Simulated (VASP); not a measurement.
Input of a VASP 6.6.1 run:

INCAR

```
SYSTEM = CoSn2
PREC = Accurate ; ENCUT = 520
EDIFF = 1E-6 ; ISMEAR = -1
SIGMA = 0.2 ; LREAL = .False.
LASPH = .True. ; NELM = 100
ALGO = Fast ; ISIF = 2
LWAVE = .False. ; LCHARG = .True.
GGA = PS ; LELF = .True.
LVHAR = .True. ; NBANDS = 46
```

Contents of KPOINTS:

```
Automatic mesh
0
Gamma
  8 8 8
  0 0 0
```

File POSCAR:

```
CoSn2
1.0
   -3.1825000000      3.1825000000      2.7285000000
    3.1825000000     -3.1825000000      2.7285000000
    3.1825000000      3.1825000000     -2.7285000000
Co Sn
2 4
Direct
    0.2500000000      0.2500000000      0.0000000000
    0.7500000000      0.7500000000      0.0000000000
    0.6580000000      0.1580000000      0.8160000000
    0.1580000000      0.3420000000      0.5000000000
    0.3420000000      0.8420000000      0.1840000000
    0.8420000000      0.6580000000      0.5000000000
```

Potentials or basis: VASP PAW PBE potentials, release 64 (Co, Sn_d).

Command:

```bash
$ cat potpaw_PBE.64/Co/POTCAR potpaw_PBE.64/Sn_d/POTCAR > POTCAR
$ mpirun -np 1 vasp_std > vasp.out
```

Task: Predict the band gap on the k mesh.

Result: Zero (bands 37 and 38 overlap by 1.42 eV).

Task: Estimate the largest force.

Result: 0.858 eV/Å.

Forces in eV/Å, atoms in the order of the input:
```
Co   0.000  0.000  0.000
Co   0.000  0.000  0.000
Sn   0.607  0.607  0.000
Sn  -0.607  0.607  0.000
Sn  -0.607 -0.607  0.000
Sn   0.607 -0.607  0.000
```

Caveat: the cell stands under tension; the PAW data sets were made with another functional, which shifts forces and pressure a little; spin-orbit coupling is left out, which moves the levels of the heavy elements; the run has no spin polarisation. Spin polarisation is off, so any magnetic state and its effect on volume and gap are missing.

Timing: the PBEsol single point behind this (6 atoms in its input) needed 3 min of wall time on one MPI rank of Intel Xeon 6975P-C (Granite Rapids). The host was shared, so the time is rough.
